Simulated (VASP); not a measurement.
Input of a VASP 6.6.1 run:

File INCAR:

```
PREC = Accurate
ENCUT = 520
EDIFF = 1E-7
ISMEAR = 0
SIGMA = 0.1
LREAL = Auto
LASPH = T
NELM = 80
ALGO = Normal
ISIF = 2
LWAVE = F
LCHARG = F
LDIPOL = T
IDIPOL = 3
DIPOL = 0.5 0.5 0.299
GGA = PE
NBANDS = 44
```

Contents of KPOINTS:

```
Automatic mesh
0
Gamma
  5 3 1
```

The input POSCAR:

```
Al9H
1.0
    5.7086446660      0.0000000000      0.0000000000
   -1.4271611665      9.7033329366      0.0000000000
    0.0000000000      0.0000000000     22.7902708839
Al H
18 2
Direct
    0.2662242802      0.0648971207      0.1755134908
    0.7662242802      0.0648971207      0.1755134908
    0.3354843969      0.3419375876      0.2192156219
    0.8354843969      0.3419375876      0.2192156219
    0.1493364202      0.5973456810      0.2279560482
    0.6493364202      0.5973456810      0.2279560482
    0.4631884436      0.8527537744      0.2366964744
    0.9631884436      0.8527537744      0.2366964744
    0.0319869115      0.1277383811      0.2808269846
    0.5319869115      0.1277383811      0.2808269846
    0.0997952748      0.4042696946      0.3301089530
    0.5997952748      0.4042696946      0.3301089530
    0.4144272444      0.6597110304      0.3369829646
    0.9144272444      0.6597110304      0.3369829646
    0.2263180843      0.9111292163      0.3449343063
    0.7263180843      0.9111292163      0.3449343063
    0.2962616061      0.1814597108      0.3857027821
    0.7962616061      0.1814597108      0.3857027821
    0.6062804321      0.3107420763      0.4475712876
    0.6062804321      0.5386236822      0.4475712876
```

Potentials or basis: VASP PAW PBE potentials, release 64 (Al, H).

Launch:

```sh
$ cat potpaw_PBE.64/Al/POTCAR potpaw_PBE.64/H/POTCAR > POTCAR
$ mpirun -np 1 vasp_std > vasp.out
```

(1) Predict the largest force.

(2) What does it give for the band gap on the k mesh?

Answers

(1) 1.051 eV/Å.

(2) zero (bands 28 and 29 overlap by 0.64 eV).

Cost: the PBE single point behind this (20 atoms in its input) took 39 min (wall time) on one MPI rank of Intel Xeon 8259CL. The host was shared with other jobs, which can slow a run.
